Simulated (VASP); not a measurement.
# WS2 (Tungstenite) (P6_3/mmc) in VASP: a series of runs

WS2 (Tungstenite) is run at these levels: revPBE+D3(BJ), revPBE+D4; tasks: relaxation of cell and atoms.

All numbers are computed with VASP 6.6.1; they aren't measurements. Logs are shortened: lines on timing, memory, paths and dates and some standing lists are left out, and cuts for length are marked.

## (1) The cell of the first run

The structure is hexagonal, space group P6_3/mmc (No. 194). The conventional cell has a = 3.180 Å, b = 3.180 Å, c = 12.500 Å, α = 90.00°, β = 90.00°, γ = 120.00°. Within 3.2 Å of W (site symmetry -6m2) lie 6 S at 2.41 Å and 6 W at 3.18 Å. Within 3.2 Å of S (site symmetry 3m) lie 3 W at 2.41 Å and 7 S at 3.12 to 3.18 Å.

## (2) Relaxation of cell and atoms, revPBE+D3(BJ)

INCAR

```
ALGO = Normal
EDIFF = 1E-6
EDIFFG = -0.01
ENCUT = 600
GGA = RE
IBRION = 2
ISIF = 3
ISMEAR = -1
IVDW = 12
LASPH = True
LCHARG = False
LREAL = False
LWAVE = False
NELM = 60
NSW = 60
PREC = Accurate
SIGMA = 0.05
```

KPOINTS

```
k-points
0
Gamma
  10 10 3
```

POSCAR

```
WS2
1.0
    3.1800000000      0.0000000000      0.0000000000
   -1.5900000000      2.7539607840      0.0000000000
    0.0000000000      0.0000000000     12.5000000000
W S
2 4
Direct
    0.6666666667      0.3333333333      0.7500000000
    0.3333333333      0.6666666667      0.2500000000
    0.6666666667      0.3333333333      0.3750000000
    0.3333333333      0.6666666667      0.8750000000
    0.6666666667      0.3333333333      0.1250000000
    0.3333333333      0.6666666667      0.6250000000
```

Potentials or basis: VASP PAW PBE potentials, release 64 (W_sv, S).

The run is started by

```bash
cat potpaw_PBE.64/W_sv/POTCAR potpaw_PBE.64/S/POTCAR > POTCAR
mpirun -np 1 vasp_std > vasp.out
```

OUTCAR:

```text
EDIFF = 1E-6
   EDIFFG = -0.01
   ENCUT = 600
   GGA = RE
   IBRION = 2
   ISIF = 3
   ISMEAR = -1
   IVDW = 12
   LASPH = True
   LREAL = False
   NELM = 60
   NSW = 60
   PREC = Accurate
 IVDW          = 12

 ion  position               nearest neighbor table
   1  0.667  0.333  0.750-   4 2.41   6 2.41   4 2.41   6 2.41   4 2.41   6 2.41
   2  0.333  0.667  0.250-   3 2.41   5 2.41   3 2.41   5 2.41   3 2.41   5 2.41
   3  0.667  0.333  0.375-   2 2.41   2 2.41   2 2.41
   4  0.333  0.667  0.875-   1 2.41   1 2.41   1 2.41
   5  0.667  0.333  0.125-   2 2.41   2 2.41   2 2.41
   6  0.333  0.667  0.625-   1 2.41   1 2.41   1 2.41

  LATTYP: Found a hexagonal cell.
 ALAT       =     3.1800000000
 C/A-ratio  =     3.9308176101

  Lattice vectors:

 A1 = (   3.1800000000,   0.0000000000,   0.0000000000)
 A2 = (  -1.5900000000,   2.7539607840,   0.0000000000)
 A3 = (   0.0000000000,   0.0000000000,  12.5000000000)

Analysis of symmetry for initial positions (statically):
=====================================================================
 Subroutine PRICEL returns:
 Original cell was already a primitive cell.

 Routine SETGRP: Setting up the symmetry group for a
 hexagonal supercell.

 Subroutine GETGRP returns: Found 24 space group operations
 (whereof 12 operations were pure point group operations)
 out of a pool of 24 trial point group operations.

The static configuration has the point symmetry D_3d.
 The point group associated with its full space group is D_6h.

Analysis of symmetry for dynamics (positions and initial velocities):
=====================================================================
 Subroutine PRICEL returns:
 Original cell was already a primitive cell.

 Routine SETGRP: Setting up the symmetry group for a
 hexagonal supercell.

 Subroutine GETGRP returns: Found 24 space group operations
 (whereof 12 operations were pure point group operations)
 out of a pool of 24 trial point group operations.

The dynamic configuration has the point symmetry D_3d.
 The point group associated with its full space group is D_6h.

 Subroutine INISYM returns: Found 24 space group operations
 (whereof 12 operations are pure point group operations),
 and found     1 'primitive' translations

----------------------------------------------------------------------------------------

                                     Primitive cell

  volume of cell :     109.4699

  direct lattice vectors                    reciprocal lattice vectors
     3.180000000  0.000000000  0.000000000     0.314465409  0.181556688  0.000000000
    -1.590000000  2.753960784  0.000000000     0.000000000  0.363113377  0.000000000
     0.000000000  0.000000000 12.500000000     0.000000000  0.000000000  0.080000000

  length of vectors
     3.180000000  3.180000000 12.500000000     0.363113377  0.363113377  0.080000000

  position of ions in fractional coordinates (direct lattice)
     0.666666667  0.333333333  0.750000000
     0.333333333  0.666666667  0.250000000
     0.666666667  0.333333333  0.375000000
     0.333333333  0.666666667  0.875000000
     0.666666667  0.333333333  0.125000000
     0.333333333  0.666666667  0.625000000

  ion indices of the primitive-cell ions
   primitive index   ion index
                 1           1
                 2           2
                 3           3
                 4           4
                 5           5
                 6           6

----------------------------------------------------------------------------------------

 KPOINTS: k-points

Automatic generation of k-mesh.
 Grid dimensions read from file:
 generate k-points for:   10   10    3

 Generating k-lattice:

  Cartesian coordinates                     Fractional coordinates (reciprocal lattice)
     0.031446541  0.018155669  0.000000000     0.100000000  0.000000000  0.000000000
     0.000000000  0.036311338  0.000000000     0.000000000  0.100000000  0.000000000
     0.000000000  0.000000000  0.026666667     0.000000000  0.000000000  0.333333333

  Length of vectors
     0.036311338  0.036311338  0.026666667

  Shift w.r.t. Gamma in fractional coordinates (k-lattice)
     0.000000000  0.000000000  0.000000000

 Subroutine IBZKPT returns following result:
 ===========================================

 Found     28 irreducible k-points:

 Following reciprocal coordinates:
            Coordinates               Weight
  0.000000  0.000000  0.000000      1.000000
  0.100000  0.000000  0.000000      6.000000
  0.200000  0.000000  0.000000      6.000000
  0.300000 -0.000000  0.000000      6.000000
  0.400000  0.000000  0.000000      6.000000
  0.500000  0.000000  0.000000      3.000000
[... 16 lines left out ...]
  0.300000  0.100000  0.333333     24.000000
  0.400000  0.100000  0.333333     24.000000
 [... further k-points ...]
   k-points           NKPTS =     28   k-points in BZ     NKDIM =     28   number of bands    NBANDS=     31
   number of dos      NEDOS =    301   number of ions     NIONS =      6
   total plane-waves  NPLWV =  78400
   dimension x,y,z NGX =    28 NGY =   28 NGZ =  100
   dimension x,y,z NGXF=    56 NGYF=   56 NGZF=  200
   ions per type =               2   4
   NGX,Y,Z   is equivalent  to a cutoff of  14.64, 14.64, 13.30 a.u.
   NGXF,Y,Z  is equivalent  to a cutoff of  29.28, 29.28, 26.60 a.u.
 SYSTEM =  unknown system
   PREC   = accura    normal or accurate (medium, high low for compatibility)
   ISTART =      0    job   : 0-new  1-cont  2-samecut
   ICHARG =      2    charge: 1-file 2-atom 10-const
   ISPIN  =      1    spin polarized calculation?
   LNONCOLLINEAR =      F non collinear calculations
   LSORBIT =      F    spin-orbit coupling
   LASPH  =      T    aspherical Exc in radial PAW
   ENCUT  =  600.0 eV  44.10 Ry    6.64 a.u.   6.35  6.35 24.97*2*pi/ulx,y,z
   NELM   =     60;   NELMIN=  2; NELMDL= -5     # of ELM steps
   EDIFF  = 0.1E-05   stopping-criterion for ELM
   LREAL  =      F    real-space projection
   EDIFFG = -.1E-01   stopping-criterion for IOM
   NSW    =     60    number of steps for IOM
   IBRION =      2    ionic relax: 0-MD 1-quasi-New 2-CG
   NFREE  =      1    steps in history (QN), initial steepest desc. (CG)
   ISIF   =      3    stress and relaxation
   ISYM   =      2    0-nonsym 1-usesym 2-fastsym
   POTIM  = 0.5000    time-step for ionic-motion
   TEBEG  =    0.0;   TEEND  =   0.0 temperature during run
   PSTRESS=    0.0 pullay stress
   NELECT =      52.0000    total number of electrons
   NUPDOWN=      -1.0000    fix difference up-down
   EMIN   =  10.00;   EMAX   =-10.00  energy-range for DOS
   EFERMI =   0.00;   METHOD = LEGACY
   ISMEAR =    -1;   SIGMA  =   0.05  broadening in eV -4-tet -1-fermi 0-gaus
   EFERMI_NEDOS =   21; number of points for ismear=-14 and -15
   IALGO  =     38    algorithm
   IMIX   =      4    mixing-type and parameters
     AMIX     =   0.40;   BMIX     =  1.00
     AMIX_MAG =   1.60;   BMIX_MAG =  1.00
  volume/ion in A,a.u.               =      18.24       123.12
  Fermi-wavevector in a.u.,A,eV,Ry     =   1.277353  2.413847 22.199688  1.631631
  Thomas-Fermi vector in A             =   2.409958
   LORBIT       =      0    0 simple, 1 ext, 2 COOP (PROOUT), +10 PAW based schemes
   GGA     = RE    functional components
   LHFCALC =     F    Hartree Fock is set to
   AEXX    =    0.0000 exact exchange contribution
   IVDW    =    12    specifies the selected vdW correction
   LEPSILON=     F    determine dielectric tensor
   LRPA    =     F    only Hartree local field effects (RPA)
 conjugate gradient relaxation of ions
 non-spin polarized calculation
  energy-cutoff  :      600.00
  volume of cell :      109.47
 maximum number of plane-waves:      3691
 NGX is ok and might be reduce to    28
   NGX = 13   NGY = 13   NGZ = 49

--------------------------------------- Ionic step        1  -------------------------------------------

 number of electron      51.9999998 magnetization

 Free energy of the ion-electron system (eV)
  ---------------------------------------------------
  ext. energy  EPLUGINS =         0.00000000
  ---------------------------------------------------
  free energy    TOTEN  =       -45.10669444 eV

  energy without entropy =      -45.10669417  energy(sigma->0) =      -45.10669430

------------------------ aborting loop because EDIFF is reached ----------------------------------------

 Edisp (eV)   -4.79270

 E8    (eV) :    -3.2915

  FORCE on cell =-STRESS in cart. coord.  units (eV):
  Direction    XX          YY          ZZ          XY          YZ          ZX
  --------------------------------------------------------------------------------------
  -------------------------------------------------------------------------------------
  Total      -2.64162    -2.64162    -1.49200     0.00000     0.00000     0.00000
  in kB     -38.66222   -38.66222   -21.83654     0.00000     0.00000     0.00000
  external pressure =      -33.05 kB  Pullay stress =        0.00 kB
[... 109 lines left out ...]
  FREE ENERGIE OF THE ION-ELECTRON SYSTEM (eV)
  ---------------------------------------------------
  free  energy   TOTEN  =       -49.9355031750 eV

  energy  without entropy=      -49.9355029034  energy(sigma->0) =      -49.93550304

[... ionic steps 4 to 10 ...]

--------------------------------------- Ionic step       11  -------------------------------------------

 number of electron      52.0000001 magnetization

------------------------ aborting loop because EDIFF is reached ----------------------------------------

 Edisp (eV)   -5.29822

 E8    (eV) :    -3.6430
[... 77 lines left out ...]
  energy  without entropy=      -50.0449944923  energy(sigma->0) =      -50.04499737

--------------------------------------- Ionic step       13  -------------------------------------------

 number of electron      52.0000001 magnetization

 Free energy of the ion-electron system (eV)
  ---------------------------------------------------
  ext. energy  EPLUGINS =         0.00000000
  ---------------------------------------------------
  free energy    TOTEN  =       -44.74904629 eV

  energy without entropy =      -44.74904059  energy(sigma->0) =      -44.74904344

 E-fermi :   8.8356     XC(G=0): -11.2845

 val. band max:        8.4762259689   @ k =   0.0000   0.0000   0.0000
 cond. band min:       9.2931207476   @ k =   0.2000   0.2000   0.0000
 fundamental gap:      0.8168947787
 Fermi energy:         8.8356484741

 k-point     1 :       0.0000    0.0000    0.0000
  band No.  band energies     occupation
      1     -66.2642      2.00000
      2     -66.2642      2.00000
      3     -30.5329      2.00000
      4     -30.5328      2.00000
      5     -30.3377      2.00000
      6     -30.3377      2.00000
[... 805 lines left out ...]
     30      11.1899      0.00000
     31      11.7075      0.00000

 [... further k-points ...]

------------------------ aborting loop because EDIFF is reached ----------------------------------------

 Edisp (eV)   -5.29601

 E8    (eV) :    -3.6414

  FORCE on cell =-STRESS in cart. coord.  units (eV):
  Direction    XX          YY          ZZ          XY          YZ          ZX
  --------------------------------------------------------------------------------------
  -------------------------------------------------------------------------------------
  Total      -0.01686    -0.01686     0.00471    -0.00000     0.00000     0.00000
  in kB      -0.26993    -0.26993     0.07544    -0.00000     0.00000     0.00000
  external pressure =       -0.15 kB  Pullay stress =        0.00 kB
[... 21 lines left out ...]
  FREE ENERGIE OF THE ION-ELECTRON SYSTEM (eV)
  ---------------------------------------------------
  free  energy   TOTEN  =       -50.0450540338 eV

  energy  without entropy=      -50.0450483356  energy(sigma->0) =      -50.04505118

 reached required accuracy - stopping structural energy minimisation
```

Wall time 21 min (1 thread of Oxide Virtual Turin-like, shared host); peak memory 0.31 GiB.

Results:

* Free energy: -50.0451 eV
* Relaxed volume: 16.68 Å³/atom
* Relaxed cell: a = 3.135 Å, b = 3.135 Å, c = 11.761 Å, α = 90.00°, β = 90.00°, γ = 120.00°
* Space group after relaxing (to 0.05 Å): P6_3/mmc (No. 194)
* Energy gained by relaxing: 24.3 meV/atom
* Ionic steps: 13
* Pressure after relaxing: 0.0 GPa
* Band gap on the k mesh: 0.82 eV, indirect (least direct gap 2.13 eV)
* Dispersion energy per atom: -0.883 eV

Forces on the atoms (eV/Å):
```
W    0.000  0.000  0.000
W    0.000  0.000  0.000
S    0.000  0.000 -0.003
S    0.000  0.000 -0.003
S    0.000  0.000  0.003
S    0.000  0.000  0.003
```

The path:
| step | energy change (eV) | largest force (eV/Å) | pressure (GPa) | volume (Å³) |
| --- | --- | --- | --- | --- |
| 1 | 0.0000 | 0.1988 | -3.31 | 109.47 |
| 2 | -0.0026 | 0.9030 | 4.84 | 103.61 |
| 3 | -0.0361 | 0.5478 | 0.62 | 106.43 |
| 4 | -0.0664 | 0.1102 | -0.29 | 105.04 |
| 5 | -0.0665 | 0.0807 | -0.36 | 104.94 |
| 6 | -0.1005 | 0.0737 | -0.23 | 103.51 |
| 7 | -0.1446 | 0.0435 | 0.54 | 100.01 |
| 8 | -0.1448 | 0.0358 | 0.65 | 99.65 |
| 9 | -0.1449 | 0.0383 | 0.62 | 99.76 |
| 10 | -0.1389 | 0.2170 | -1.88 | 100.91 |
| 11 | -0.1455 | 0.0247 | 0.00 | 100.04 |
| 12 | -0.1456 | 0.0128 | 0.02 | 100.11 |
| 13 | -0.1457 | 0.0025 | -0.02 | 100.08 |

Final structure:
```
CELL_PARAMETERS angstrom
3.13456 0.00000 0.00000
-1.56728 2.71461 0.00000
0.00000 0.00000 11.76131
ATOMIC_POSITIONS crystal
W 0.66667 0.33333 0.75000
W 0.33333 0.66667 0.25000
S 0.66667 0.33333 0.38416
S 0.33333 0.66667 0.88416
S 0.66667 0.33333 0.11584
S 0.33333 0.66667 0.61584
```

Caveat: the PAW data sets were made with another functional, which shifts forces and pressure a little; spin-orbit coupling is left out, which moves the levels of the heavy elements. As with any semilocal functional, this revPBE gap is likely too small.

## (3) Relaxation of cell and atoms, revPBE+D4

INCAR

```
SYSTEM = WS2
ALGO = Normal
EDIFF = 1E-6
EDIFFG = -0.01
ENCUT = 600
GGA = RE
IBRION = 2
ISIF = 3
ISMEAR = -1
IVDW = 13
LASPH = .True.
LCHARG = .False.
LREAL = .False.
LWAVE = .False.
NELM = 80
NSW = 60
PREC = Accurate
SIGMA = 0.05
```

KPOINTS

```
k-points
0
Gamma
  10 10 3
  0 0 0
```

POSCAR is that of step 2.

Potentials or basis: VASP PAW PBE potentials, release 64 (W_sv, S).

The run is started by

```bash
cat potpaw_PBE.64/W_sv/POTCAR potpaw_PBE.64/S/POTCAR > POTCAR
mpirun -np 1 vasp_std > vasp.out
```

It took 20 min on 1 thread of Oxide Virtual Turin-like, shared host; peak memory 0.3 GiB.

The run converged. Its results:

* Free energy: -49.7814 eV
* Relaxed volume: 16.87 Å³/atom
* Relaxed cell: a = 3.140 Å, b = 3.140 Å, c = 11.858 Å, α = 90.00°, β = 90.00°, γ = 120.00°
* Space group after relaxing (to 0.05 Å): P6_3/mmc (No. 194)
* Energy gained by relaxing: 18.4 meV/atom
* Ionic steps: 14
* Pressure after relaxing: 0.0 GPa
* Largest force after relaxing: 0.009 eV/Å
* Band gap on the k mesh: 0.87 eV, indirect (least direct gap 2.18 eV)
* Dispersion energy per atom: -0.828 eV

Forces in eV/Å, atoms in the order of the input:
```
W    0.000  0.000  0.000
W    0.000  0.000  0.000
S    0.000  0.000 -0.009
S    0.000  0.000 -0.009
S    0.000  0.000  0.009
S    0.000  0.000  0.009
```

Stress tensor (GPa, compression positive):
```
 0.05  0.00  0.00
 0.00  0.05  0.00
 0.00  0.00 -0.09
```

The path:
| step | energy change (eV) | largest force (eV/Å) | pressure (GPa) | volume (Å³) |
| --- | --- | --- | --- | --- |
| 1 | 0.0000 | 0.1867 | -2.77 | 109.47 |
| 2 | -0.0063 | 0.7164 | 3.92 | 104.54 |
| 3 | -0.0279 | 0.4628 | 0.63 | 106.80 |
| 4 | -0.0479 | 0.0443 | -0.42 | 105.77 |
| 5 | -0.0480 | 0.0758 | -0.33 | 105.85 |
| 6 | -0.0694 | 0.0665 | -0.30 | 104.81 |
| 7 | -0.1086 | 0.0321 | 0.16 | 101.68 |
| 8 | -0.1100 | 0.0131 | 0.35 | 100.85 |
| 9 | -0.1101 | 0.0199 | 0.29 | 101.11 |
| 10 | -0.1083 | 0.1165 | -1.05 | 101.75 |
| 11 | -0.1103 | 0.0114 | -0.01 | 101.25 |
| 12 | -0.1103 | 0.0099 | -0.02 | 101.25 |
| 13 | -0.1102 | 0.0047 | 0.14 | 101.18 |
| 14 | -0.1103 | 0.0089 | 0.00 | 101.24 |

Final structure:
```cif
data_structure
_symmetry_space_group_name_H-M 'P 1'
_symmetry_Int_Tables_number 1
_cell_length_a 3.1398
_cell_length_b 3.1398
_cell_length_c 11.8583
_cell_angle_alpha 90.000
_cell_angle_beta 90.000
_cell_angle_gamma 120.000
_cell_volume 101.24
loop_
_atom_site_label
_atom_site_type_symbol
_atom_site_fract_x
_atom_site_fract_y
_atom_site_fract_z
_atom_site_occupancy
W1 W 0.66667 0.33333 0.75000 1
W2 W 0.33333 0.66667 0.25000 1
S1 S 0.66667 0.33333 0.38311 1
S2 S 0.33333 0.66667 0.88311 1
S3 S 0.66667 0.33333 0.11689 1
S4 S 0.33333 0.66667 0.61689 1
```

Levels at points of the mesh, in eV from the valence-band top:
```tsv
k point	band 22	band 23	band 24	band 25	band 26	band 27	band 28	band 29	band 30	band 31
(0.00, 0.00, 0.00)	-2.24	-2.24	-1.41	-1.29	0.00	2.18	2.18	2.21	2.21	2.23
(0.50, 0.00, 0.00)	-2.88	-2.14	-1.91	-1.79	-1.63	2.29	2.35	2.50	2.91	3.03
```

Caveat: the PAW data sets were made with another functional, which shifts forces and pressure a little; spin-orbit coupling is left out, which moves the levels of the heavy elements. A k mesh can miss the band edges.
